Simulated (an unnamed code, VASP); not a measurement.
MgO: VASP beside the unnamed code

```
Mg O
1.0
     2.08062   -2.08062    0.00000
     2.08062    0.00000   -2.08062
     9.04470    8.52455    8.00439
Mg O
6 6
Cartesian
  5.2015 1.0403 3.1209
  3.1209 1.0403 1.0403
  7.2822 3.1209 3.1209
  11.4434 5.2015 5.2015
  7.2822 5.2015 5.2015
  3.1209 -1.0403 -1.0403
  5.2015 1.0403 1.0403
  1.0403 1.0403 1.0403
  5.2015 3.1209 3.1209
  9.3628 5.2015 5.2015
  9.3628 3.1209 3.1209
  9.3628 7.2822 7.2822
```

Alike in both runs: task single point; functional LDA; k mesh 9 × 9 × 2; occupations gaussian, width 0.05 eV; no spin polarisation.

|  | VASP | unnamed code |
| --- | --- | --- |
| version | VASP 6.6.1 | unnamed code |
| potentials or method | VASP PAW LDA potentials, release 64 (Mg, O), cutoff 520 eV | scalar-relativistic, plane waves, PAW |
| valence electrons in the cell | 48 | 96 |

|  | VASP | unnamed code | unnamed code less VASP |
| --- | --- | --- | --- |
| gap on the k mesh at the Fermi level (eV) | 2.84 | 2.88 | +0.038 |
| least direct gap on the mesh (eV) | 2.84 | 2.88 | +0.038 |
| pressure (GPa) | -2.9 | -1.1 | +1.79 |
| traceless stress, the component that is largest in VASP (GPa) | -3.52 | -3.48 | +0.039 |
| rms of the force components (eV/Å) | 0.418 | 0.415 | -0.0028 |

LDA's correlation is that of Perdew and Zunger in VASP and of Perdew and Wang (1992) in the unnamed code. Atom by atom the forces differ by 0.006 eV/Å (rms over components). VASP's potentials hold 48 valence electrons a cell and the unnamed code's 96, so a difference there can come from the potentials and not from the codes.

Cost of the runs:

- unnamed code: 75 s of wall time on 2 threads of an Arm Neoverse N1, started by `dft run input.yaml --threads 2 --pin off --max-ram 4096MiB --backend cpu --events-out ev --progress --plain --runs-dir out`.

Each run was timed once on a host shared with other jobs, which can slow it. A run may also have computed things that aren't shown. The unnamed code was a development build.
